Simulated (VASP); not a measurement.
A run of VASP 6.6.1 is set up as follows.

The input INCAR:

```
SYSTEM = ZnSe
  ALGO = Normal
  EDIFF = 1E-7
  ENCUT = 520
  GGA = PE
  ISIF = 2
  ISMEAR = 0
  LASPH = .True.
  LCHARG = .False.
  LREAL = Auto
  LWAVE = .False.
  NBANDS = 166
  NELM = 60
  PREC = Accurate
  SIGMA = 0.02
```

The input KPOINTS:

```
Automatic mesh
0
Gamma
  2 2 2
  0.5 0.5 0.5
```

The input POSCAR:

```
ZnSe
1.0
   -5.7317611755      5.7317611755     -5.7317611755
   -5.7317611755     -5.7317611755      5.7317611755
    5.7317611755      5.7317611755      5.7317611755
Zn Se
16 16
Direct
    0.7500000000      0.7500000000      0.5000000000
    0.5000000000      0.0000000000      0.5000000000
    0.5000000000      0.7500000000      0.7500000000
    0.2500000000      0.2500000000      0.5000000000
    0.2500000000      0.0000000000      0.7500000000
    0.2500000000      0.7500000000      0.0000000000
    0.0000000000      0.5000000000      0.5000000000
    0.0000000000      0.2500000000      0.7500000000
    0.0000000000      0.0000000000      0.0000000000
    0.0000000000      0.7500000000      0.2500000000
    0.7500000000      0.5000000000      0.7500000000
    0.7500000000      0.2500000000      0.0000000000
    0.7500000000      0.0000000000      0.2500000000
    0.5000000000      0.5000000000      0.0000000000
    0.5000000000      0.2500000000      0.2500000000
    0.2500000000      0.5000000000      0.2500000000
    0.0000000000      0.0000000000      0.7500000000
    0.7500000000      0.2500000000      0.7500000000
    0.7500000000      0.0000000000      0.0000000000
    0.5000000000      0.5000000000      0.7500000000
    0.5000000000      0.2500000000      0.0000000000
    0.5000000000      0.0000000000      0.2500000000
    0.2500000000      0.7500000000      0.7500000000
    0.2500000000      0.5000000000      0.0000000000
    0.2500000000      0.2500000000      0.2500000000
    0.2500000000      0.0000000000      0.5000000000
    0.0000000000      0.7500000000      0.0000000000
    0.0000000000      0.5000000000      0.2500000000
    0.0000000000      0.2500000000      0.5000000000
    0.7500000000      0.7500000000      0.2500000000
    0.7500000000      0.5000000000      0.5000000000
    0.5000000000      0.7500000000      0.5000000000
```

Potentials or basis: VASP PAW PBE potentials, release 64 (Zn, Se).

Command:

```console
$ cat potpaw_PBE.64/Zn/POTCAR potpaw_PBE.64/Se/POTCAR > POTCAR
$ mpirun -np 1 vasp_std > vasp.out
```

Predict the band gap on the k mesh.

2.98 eV.

What does it give for the pressure?

0.3 GPa.

Caveat: a shifted mesh leaves out Γ, where band edges can lie. A k mesh can miss the band edges.

Timing: the PBE single point behind this (32 atoms in its input) took 23 min of wall time on one MPI rank of Intel Xeon 8259CL. The host was shared, so the time is rough.
